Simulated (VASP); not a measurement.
# ZnO (P6_3mc) in VASP: single point with PBEsol

Aim: the single point of ZnO with PBEsol.

All numbers are computed with VASP 6.6.1; they aren't measurements. Logs are shortened: lines on timing, memory, paths and dates and some standing lists are left out, and cuts for length are marked.

## (1) The cell of the first run

Symmetry: P6_3mc, No. 186, hexagonal system. Conventional cell: a = 3.231 Å, b = 3.231 Å, c = 5.214 Å, α = 90.00°, β = 90.00°, γ = 120.00°. Zn (site symmetry 3m) has 4 O at 1.97 to 1.98 Å within 2.6 Å. Within 2.6 Å of O (site symmetry 3m) lie 4 Zn at 1.97 to 1.98 Å.

## (2) Single point, PBEsol

File INCAR:

```
SYSTEM = ZnO
PREC     = Accurate       ! precision mode
ENCUT    = 1340           ! plane-wave cutoff, eV
EDIFF    = 1E-6           ! SCF threshold, eV
ISMEAR   = 0              ! smearing method
SIGMA    = 0.02           ! smearing width, eV
LREAL    = .FALSE.        ! projectors in reciprocal space
LASPH    = .TRUE.         ! aspherical terms in the spheres
NELM     = 120            ! most SCF steps
ALGO     = Normal         ! electronic algorithm
ISIF     = 2              ! what is computed and relaxed
LWAVE    = .FALSE.        ! write WAVECAR
LCHARG   = .FALSE.        ! write CHGCAR
GGA      = PS             ! functional
NBANDS   = 26             ! bands
GGA_COMPAT= .FALSE.
```

File KPOINTS:

```
regular mesh
0
G
  9 9 6
  0 0 0
```

File POSCAR:

```
ZnO
1.0
    3.2305167433      0.0000000000      0.0000000000
   -1.6152583716      2.7977095671      0.0000000000
    0.0000000000      0.0000000000      5.2139362521
Zn O
2 2
Direct
    0.6666666667      0.3333333333      0.5006385768
    0.3333333333      0.6666666667      0.0006385768
    0.6666666667      0.3333333333      0.8796714232
    0.3333333333      0.6666666667      0.3796714232
```

Potentials or basis: VASP PAW PBE potentials, release 64 (Zn, O_h).

Run with:

```
cat potpaw_PBE.64/Zn/POTCAR potpaw_PBE.64/O_h/POTCAR > POTCAR
mpirun -np 1 vasp_std > vasp.out
```

OUTCAR:

```text
SYSTEM = ZnO
   PREC = Accurate
   ENCUT = 1340
   EDIFF = 1E-6
   ISMEAR = 0
   LREAL = .FALSE.
   LASPH = .TRUE.
   NELM = 120
   ISIF = 2
   GGA = PS

 ion  position               nearest neighbor table
   1  0.667  0.333  0.501-   4 1.97   4 1.97   4 1.97   3 1.98
   2  0.333  0.667  0.001-   3 1.97   3 1.97   3 1.97   4 1.98
   3  0.667  0.333  0.880-   2 1.97   2 1.97   2 1.97   1 1.98
   4  0.333  0.667  0.380-   1 1.97   1 1.97   1 1.97   2 1.98

  LATTYP: Found a hexagonal cell.
 ALAT       =     3.2305167433
 C/A-ratio  =     1.6139635440

  Lattice vectors:

 A1 = (   3.2305167433,   0.0000000000,   0.0000000000)
 A2 = (  -1.6152583716,   2.7977095671,   0.0000000000)
 A3 = (   0.0000000000,   0.0000000000,   5.2139362521)

Analysis of symmetry for initial positions (statically):
=====================================================================
 Subroutine PRICEL returns:
 Original cell was already a primitive cell.

 Routine SETGRP: Setting up the symmetry group for a
 hexagonal supercell.

 Subroutine GETGRP returns: Found 12 space group operations
 (whereof  6 operations were pure point group operations)
 out of a pool of 24 trial point group operations.

The static configuration has the point symmetry C_3v.
 The point group associated with its full space group is C_6v.

Analysis of symmetry for dynamics (positions and initial velocities):
=====================================================================
 Subroutine PRICEL returns:
 Original cell was already a primitive cell.

 Routine SETGRP: Setting up the symmetry group for a
 hexagonal supercell.

 Subroutine GETGRP returns: Found 12 space group operations
 (whereof  6 operations were pure point group operations)
 out of a pool of 24 trial point group operations.

The dynamic configuration has the point symmetry C_3v.
 The point group associated with its full space group is C_6v.

 Subroutine INISYM returns: Found 12 space group operations
 (whereof  6 operations are pure point group operations),
 and found     1 'primitive' translations

----------------------------------------------------------------------------------------

                                     Primitive cell

  volume of cell :      47.1238

  direct lattice vectors                    reciprocal lattice vectors
     3.230516743  0.000000000  0.000000000     0.309548001  0.178717622  0.000000000
    -1.615258372  2.797709567  0.000000000     0.000000000  0.357435243  0.000000000
     0.000000000  0.000000000  5.213936252     0.000000000  0.000000000  0.191793676

  length of vectors
     3.230516743  3.230516743  5.213936252     0.357435243  0.357435243  0.191793676

  position of ions in fractional coordinates (direct lattice)
     0.666666667  0.333333333  0.500638577
     0.333333333  0.666666667  0.000638577
     0.666666667  0.333333333  0.879671423
     0.333333333  0.666666667  0.379671423

  ion indices of the primitive-cell ions
   primitive index   ion index
                 1           1
                 2           2
                 3           3
                 4           4

----------------------------------------------------------------------------------------

 KPOINTS: regular mesh

Automatic generation of k-mesh.
 Grid dimensions read from file:
 generate k-points for:    9    9    6

 Generating k-lattice:

  Cartesian coordinates                     Fractional coordinates (reciprocal lattice)
     0.034394222  0.019857514  0.000000000     0.111111111  0.000000000  0.000000000
     0.000000000  0.039715027  0.000000000     0.000000000  0.111111111  0.000000000
     0.000000000  0.000000000  0.031965613     0.000000000  0.000000000  0.166666667

  Length of vectors
     0.039715027  0.039715027  0.031965613

  Shift w.r.t. Gamma in fractional coordinates (k-lattice)
     0.000000000  0.000000000  0.000000000

 Subroutine IBZKPT returns following result:
 ===========================================

 Found     48 irreducible k-points:

 Following reciprocal coordinates:
            Coordinates               Weight
  0.000000  0.000000  0.000000      1.000000
  0.111111  0.000000  0.000000      6.000000
  0.222222  0.000000  0.000000      6.000000
  0.333333  0.000000  0.000000      6.000000
  0.444444  0.000000  0.000000      6.000000
  0.111111  0.111111  0.000000      6.000000
[... 16 lines left out ...]
  0.333333  0.222222  0.166667     24.000000
  0.333333  0.333333  0.166667      4.000000
 [... further k-points ...]
   k-points           NKPTS =     48   k-points in BZ     NKDIM =     48   number of bands    NBANDS=     26
   number of dos      NEDOS =    301   number of ions     NIONS =      4
   total plane-waves  NPLWV = 102400
   dimension x,y,z NGX =    40 NGY =   40 NGZ =   64
   dimension x,y,z NGXF=    80 NGYF=   80 NGZF=  128
   ions per type =               2   2
   NGX,Y,Z   is equivalent  to a cutoff of  20.58, 20.58, 20.41 a.u.
   NGXF,Y,Z  is equivalent  to a cutoff of  41.17, 41.17, 40.81 a.u.
 SYSTEM =  ZnO
   PREC   = accura    normal or accurate (medium, high low for compatibility)
   ISTART =      0    job   : 0-new  1-cont  2-samecut
   ICHARG =      2    charge: 1-file 2-atom 10-const
   ISPIN  =      1    spin polarized calculation?
   LNONCOLLINEAR =      F non collinear calculations
   LSORBIT =      F    spin-orbit coupling
   LASPH  =      T    aspherical Exc in radial PAW
   ENCUT  = 1340.0 eV  98.49 Ry    9.92 a.u.   9.64  9.64 15.56*2*pi/ulx,y,z
   NELM   =    120;   NELMIN=  2; NELMDL= -5     # of ELM steps
   EDIFF  = 0.1E-05   stopping-criterion for ELM
   LREAL  =      F    real-space projection
   EDIFFG = 0.1E-04   stopping-criterion for IOM
   NSW    =      0    number of steps for IOM
   IBRION =     -1    ionic relax: 0-MD 1-quasi-New 2-CG
   NFREE  =      0    steps in history (QN), initial steepest desc. (CG)
   ISIF   =      2    stress and relaxation
   ISYM   =      2    0-nonsym 1-usesym 2-fastsym
   POTIM  = 0.5000    time-step for ionic-motion
   TEBEG  =    0.0;   TEEND  =   0.0 temperature during run
   PSTRESS=    0.0 pullay stress
   NELECT =      36.0000    total number of electrons
   NUPDOWN=      -1.0000    fix difference up-down
   EMIN   =  10.00;   EMAX   =-10.00  energy-range for DOS
   EFERMI =   0.00;   METHOD = LEGACY
   ISMEAR =     0;   SIGMA  =   0.02  broadening in eV -4-tet -1-fermi 0-gaus
   EFERMI_NEDOS =   21; number of points for ismear=-14 and -15
   IALGO  =     38    algorithm
   IMIX   =      4    mixing-type and parameters
     AMIX     =   0.40;   BMIX     =  1.00
     AMIX_MAG =   1.60;   BMIX_MAG =  1.00
  volume/ion in A,a.u.               =      11.78        79.50
  Fermi-wavevector in a.u.,A,eV,Ry     =   1.496565  2.828098 30.473056  2.239706
  Thomas-Fermi vector in A             =   2.608565
   LORBIT       =      0    0 simple, 1 ext, 2 COOP (PROOUT), +10 PAW based schemes
   GGA     = PS    functional components
   LHFCALC =     F    Hartree Fock is set to
   AEXX    =    0.0000 exact exchange contribution
   IVDW    =     0    specifies the selected vdW correction
   LEPSILON=     F    determine dielectric tensor
   LRPA    =     F    only Hartree local field effects (RPA)
 non-spin polarized calculation
 Gauss-broadening in eV      SIGMA  =   0.02
  energy-cutoff  :     1340.00
  volume of cell :       47.12
 maximum number of plane-waves:      5299
 NGX is ok and might be reduce to    40

 number of electron      36.0000000 magnetization

 Free energy of the ion-electron system (eV)
  ---------------------------------------------------
  ext. energy  EPLUGINS =         0.00000000
  ---------------------------------------------------
  free energy    TOTEN  =       -19.42348168 eV

  energy without entropy =      -19.42348168  energy(sigma->0) =      -19.42348168

 E-fermi :   1.5613     XC(G=0): -11.2438

 val. band max:        1.4694861385   @ k =   0.0000   0.0000   0.0000
 cond. band min:       2.1615842278   @ k =   0.0000   0.0000   0.0000
 fundamental gap:      0.6920980893
 Fermi energy:         1.5612658190

 k-point     1 :       0.0000    0.0000    0.0000
  band No.  band energies     occupation
      1     -16.6571      2.00000
      2     -15.9018      2.00000
      3      -4.3373      2.00000
      4      -4.2978      2.00000
      5      -4.2978      2.00000
      6      -4.2531      2.00000
[... 18 lines left out ...]
     25      15.5891      0.00000
     26      15.5891      0.00000

 k-point     2 :       0.1111    0.0000    0.0000
  band No.  band energies     occupation
      1     -16.5863      2.00000
      2     -15.8703      2.00000
      3      -4.3869      2.00000
      4      -4.2580      2.00000
      5      -4.2311      2.00000
      6      -4.2114      2.00000
[... 18 lines left out ...]
     25      15.5555      0.00000
     26      15.7378      0.00000

 k-point     3 :       0.2222    0.0000    0.0000
  band No.  band energies     occupation
      1     -16.3975      2.00000
      2     -15.7947      2.00000
      3      -4.5522      2.00000
      4      -4.2120      2.00000
      5      -4.1650      2.00000
      6      -4.0723      2.00000
[... 18 lines left out ...]
     25      14.8497      0.00000
     26      15.6960      0.00000

 k-point     4 :       0.3333    0.0000    0.0000
  band No.  band energies     occupation
      1     -16.1572      2.00000
      2     -15.7240      2.00000
      3      -4.6475      2.00000
      4      -4.2761      2.00000
      5      -4.0806      2.00000
      6      -3.8931      2.00000
[... 18 lines left out ...]
     25      14.8165      0.00000
     26      15.5254      0.00000

 k-point     5 :       0.4444    0.0000    0.0000
  band No.  band energies     occupation
      1     -15.9680      2.00000
      2     -15.7039      2.00000
      3      -4.5950      2.00000
      4      -4.3691      2.00000
      5      -4.0414      2.00000
      6      -3.7139      2.00000
[... 18 lines left out ...]
     25      14.6206      0.00000
     26      15.6585      0.00000

 k-point     6 :       0.1111    0.1111    0.0000
  band No.  band energies     occupation
      1     -16.4564      2.00000
      2     -15.8167      2.00000
      3      -4.4721      2.00000
      4      -4.2788      2.00000
      5      -4.1521      2.00000
      6      -4.1203      2.00000
[... 427 lines left out ...]
 k-point    21 :       0.4444    0.1111    0.1667
  band No.  band energies     occupation
      1     -15.8950      2.00000
      2     -15.7178      2.00000
      3      -4.5523      2.00000
      4      -4.3871      2.00000
      5      -4.0427      2.00000
      6      -3.7545      2.00000
[... 18 lines left out ...]
     25      14.1891      0.00000
     26      15.3656      0.00000

 k-point    22 :       0.2222    0.2222    0.1667
  band No.  band energies     occupation
      1     -16.0167      2.00000
      2     -15.7241      2.00000
      3      -4.4784      2.00000
      4      -4.3852      2.00000
      5      -4.0038      2.00000
      6      -3.9616      2.00000
[... 18 lines left out ...]
     25      13.2746      0.00000
     26      16.5405      0.00000

 k-point    23 :       0.3333    0.2222    0.1667
  band No.  band energies     occupation
      1     -15.8618      2.00000
      2     -15.7179      2.00000
      3      -4.4073      2.00000
      4      -4.2147      2.00000
      5      -4.0344      2.00000
      6      -3.8436      2.00000
[... 18 lines left out ...]
     25      14.0586      0.00000
     26      15.6139      0.00000

 k-point    24 :       0.3333    0.3333    0.1667
  band No.  band energies     occupation
      1     -15.7624      2.00000
      2     -15.7624      2.00000
      3      -4.3319      2.00000
      4      -4.0630      2.00000
      5      -4.0630      2.00000
      6      -3.7342      2.00000
[... 18 lines left out ...]
     25      14.7292      0.00000
     26      15.8359      0.00000

 [... further k-points ...]

------------------------ aborting loop because EDIFF is reached ----------------------------------------

  FORCE on cell =-STRESS in cart. coord.  units (eV):
  Direction    XX          YY          ZZ          XY          YZ          ZX
  --------------------------------------------------------------------------------------
  -------------------------------------------------------------------------------------
  Total        0.2258381      0.2258381      0.2261196      0.0000000      0.0000000      0.0000000
  in kB        7.6783433      7.6783433      7.6879120      0.0000000      0.0000000      0.0000000
  external PRESSURE =       7.6815329 kB  Pullay stress =       0.0000000 kB

 VOLUME and BASIS-vectors are now :
 -----------------------------------------------------------------------------
  energy-cutoff  :     1340.00
  volume of cell :       47.12
      direct lattice vectors                 reciprocal lattice vectors
     3.230516743  0.000000000  0.000000000     0.309548001  0.178717622  0.000000000
    -1.615258372  2.797709567  0.000000000     0.000000000  0.357435243  0.000000000
     0.000000000  0.000000000  5.213936252     0.000000000  0.000000000  0.191793676

 POSITION                                       TOTAL-FORCE (eV/Angst)
 -----------------------------------------------------------------------------------
      1.61526      0.93257      2.61030        -0.000000      0.000000      0.002214
     -0.00000      1.86514      0.00333         0.000000     -0.000000      0.002214
      1.61526      0.93257      4.58655        -0.000000      0.000000     -0.002214
     -0.00000      1.86514      1.97958         0.000000     -0.000000     -0.002214
 -----------------------------------------------------------------------------------
    total drift:                               -0.000000      0.000000      0.000115

  FREE ENERGIE OF THE ION-ELECTRON SYSTEM (eV)
  ---------------------------------------------------
  free  energy   TOTEN  =       -19.4234816757 eV

  energy  without entropy=      -19.4234816757  energy(sigma->0) =      -19.42348168
```

Run time: 4.2 min. Hardware: 1 thread of AMD EPYC 7R13 (Zen 3), shared host; peak memory 0.4 GiB.

What came out:

```yaml
Free_energy: -19.4235 eV
Pressure: 0.8 GPa
Band_gap_on_the_k_mesh: 0.69 eV
```

Forces on the atoms (eV/Å):
```
Zn   0.000  0.000  0.002
Zn   0.000  0.000  0.002
O    0.000  0.000 -0.002
O    0.000  0.000 -0.002
```

Caveat: semilocal functionals underestimate gaps, and a narrow one can read as zero; the PAW data sets were made with another functional, which shifts forces and pressure a little.
